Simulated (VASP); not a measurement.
# TePdO in VASP: a series of runs, part 2 of 2

VASP 6.6.1. Earlier steps stand in the parts before.

### 5 Single point, PBE

The input, INCAR:

```
SYSTEM = TePdO
ALGO = Normal
DIPOL = 0.5 0.5 0.304
EDIFF = 1E-7
ENCUT = 520
GGA = PE
IDIPOL = 3
ISIF = 2
ISMEAR = -1
ISYM = 0
LASPH = .TRUE.
LCHARG = .TRUE.
LDIPOL = .TRUE.
LELF = .TRUE.
LREAL = .FALSE.
LVACPOTAV = .TRUE.
LVHAR = .TRUE.
LWAVE = .FALSE.
NBANDS = 18
NELM = 80
PREC = Accurate
SIGMA = 0.02
```

The input, KPOINTS:

```
Automatic mesh
0
Gamma
  6 6 1
  0.5 0.5 0.5
```

The input, POSCAR:

```
TePdO
1.0
    3.5829981333      0.0000000000      0.0000000000
   -1.7914990667      3.1029674052      0.0000000000
    0.0000000000      0.0000000000     29.6027251312
Pd O Te
1 1 1
Direct
    0.0000000000      0.0000000000      0.3109476040
    0.3333333333      0.6666666667      0.3393902840
    0.6666666667      0.3333333333      0.2617403034
```

Potentials or basis: VASP PAW PBE potentials, release 64 (Pd, O, Te).

Run with:

```
$ cat potpaw_PBE.64/Pd/POTCAR potpaw_PBE.64/O/POTCAR potpaw_PBE.64/Te/POTCAR > POTCAR
$ mpirun -np 1 vasp_std > vasp.out
```

OUTCAR:

```text
SYSTEM = TePdO
   EDIFF = 1E-7
   ENCUT = 520
   GGA = PE
   ISIF = 2
   ISMEAR = -1
   ISYM = 0
   LASPH = .TRUE.
   LREAL = .FALSE.
   NELM = 80
   PREC = Accurate

 ion  position               nearest neighbor table
   1  0.000  0.000  0.311-   2 2.23   2 2.23   2 2.23   3 2.53   3 2.53   3 2.53
   2  0.333  0.667  0.339-   1 2.23   1 2.23   1 2.23
   3  0.667  0.333  0.262-   1 2.53   1 2.53   1 2.53

IMPORTANT INFORMATION: All symmetrisations will be switched off!
NOSYMM: (Re-)initialisation of all symmetry stuff for point group C_1.

----------------------------------------------------------------------------------------

                                     Primitive cell

  volume of cell :     329.1209

  direct lattice vectors                    reciprocal lattice vectors
     3.582998133  0.000000000  0.000000000     0.279095875  0.161136079  0.000000000
    -1.791499067  3.102967405  0.000000000     0.000000000  0.322272157  0.000000000
     0.000000000  0.000000000 29.602725131     0.000000000  0.000000000  0.033780674

  length of vectors
     3.582998133  3.582998133 29.602725131     0.322272157  0.322272157  0.033780674

  position of ions in fractional coordinates (direct lattice)
     0.000000000  0.000000000  0.310947604
[... 134 lines left out ...]
 Fermi energy:        -3.8375219652

 k-point     1 :       0.0833    0.0833    0.5000
  band No.  band energies     occupation
      1     -20.4702      2.00000
      2     -16.2778      2.00000
      3      -9.1158      2.00000
      4      -8.7407      2.00000
      5      -8.2079      2.00000
      6      -7.0386      2.00000
[... 481 lines left out ...]
      5      -8.0317      2.00000
      6      -7.3179      2.00000
[... 10 lines left out ...]
     17       2.8058      0.00000
     18       3.5101      0.00000

 [... further k-points ...]

------------------------ aborting loop because EDIFF is reached ----------------------------------------

  FORCE on cell =-STRESS in cart. coord.  units (eV):
  Direction    XX          YY          ZZ          XY          YZ          ZX
  --------------------------------------------------------------------------------------
  -------------------------------------------------------------------------------------
  Total        1.0443087      1.0443021      0.5489606     -0.0000057     -0.0000004      0.0000007
  in kB        5.0837478      5.0837156      2.6723682     -0.0000278     -0.0000018      0.0000033
  external PRESSURE =       4.2799439 kB  Pullay stress =       0.0000000 kB

 VOLUME and BASIS-vectors are now :
 -----------------------------------------------------------------------------
  energy-cutoff  :      520.00
  volume of cell :      329.12
      direct lattice vectors                 reciprocal lattice vectors
     3.582998133  0.000000000  0.000000000     0.279095875  0.161136079  0.000000000
    -1.791499067  3.102967405  0.000000000     0.000000000  0.322272157  0.000000000
     0.000000000  0.000000000 29.602725131     0.000000000  0.000000000  0.033780674

 POSITION                                       TOTAL-FORCE (eV/Angst)
 -----------------------------------------------------------------------------------
      0.00000      0.00000      9.20490        -0.000000      0.000000      0.085077
     -0.00000      2.06864     10.04688        -0.000001      0.000000      0.194494
      1.79150      1.03432      7.74823         0.000001     -0.000000     -0.279572
 -----------------------------------------------------------------------------------
    total drift:                               -0.000002      0.000001      0.000187

  FREE ENERGIE OF THE ION-ELECTRON SYSTEM (eV)
  ---------------------------------------------------
  free  energy   TOTEN  =       -13.2881005233 eV

  energy  without entropy=      -13.2853265029  energy(sigma->0) =      -13.28671351

 vacuum level on the upper side and lower side of the slab         3.540         0.526
```

OSZICAR:

```text
N       E                     dE             d eps       ncg     rms          rms(c)
DAV:   1     0.180554506725E+03    0.18055E+03   -0.71133E+03  1952   0.863E+02
DAV:   2     0.864643381341E+01   -0.17191E+03   -0.16060E+03  2928   0.175E+02
DAV:   3    -0.160786477012E+02   -0.24725E+02   -0.23941E+02  2338   0.799E+01
[... 20 lines left out ...]
DAV:  24    -0.132880994100E+02   -0.20979E-05   -0.46225E-08  1764   0.790E-04    0.238E-04
DAV:  25    -0.132881000296E+02   -0.61958E-06   -0.10274E-08  1860   0.459E-04    0.305E-04
DAV:  26    -0.132881003267E+02   -0.29706E-06   -0.15206E-09  1806   0.200E-04    0.230E-04
DAV:  27    -0.132881004633E+02   -0.13663E-06   -0.65451E-10  1692   0.124E-04    0.127E-04
DAV:  28    -0.132881005233E+02   -0.60042E-07   -0.94518E-10  1770   0.175E-04
   1 F= -.13288101E+02 E0= -.13286714E+02  d E =-.277402E-02
```

It took 8.5 min on 1 thread of AMD EPYC 7R13 (Zen 3), shared host; peak memory 0.67 GiB.

Results:

```
Free energy            : -13.2881 eV
Largest force          : 0.280 eV/Å
Band gap on the k mesh : 0.10 eV (least direct gap 0.63 eV)
```

Forces on the atoms (eV/Å):
```
Pd   0.000  0.000  0.085
O    0.000  0.000  0.194
Te   0.000  0.000 -0.280
```

Caveat: spin-orbit coupling is left out, which moves the levels of the heavy elements.

### 6 The runs side by side

| k mesh | smearing | gap on the mesh (eV) | largest force (eV/Å) |
| --- | --- | --- | --- |
| 6 × 6 × 1 | gaussian 0.5 eV | none | 0.65 |
| 6 × 6 × 1 | methfessel-paxton 0.2 eV | none | 0.41 |
| 6 × 6 × 1 | fermi-dirac 0.2 eV | none | 0.65 |
| 6 × 6 × 1, shifted | fermi-dirac 0.02 eV | 0.10 | 0.28 |

Alike in all rows: task single point; level PBE; potentials or basis VASP PAW PBE potentials, release 64 (Pd, O, Te); no spin polarisation; cell as given; cutoff (eV) 520.

Caveats: spin-orbit coupling is left out, which moves the levels of the heavy elements; so wide a smearing shifts energies and pressures (at least some runs).

Total energies depend on the potentials used, so only differences within one code and one set of settings carry meaning.
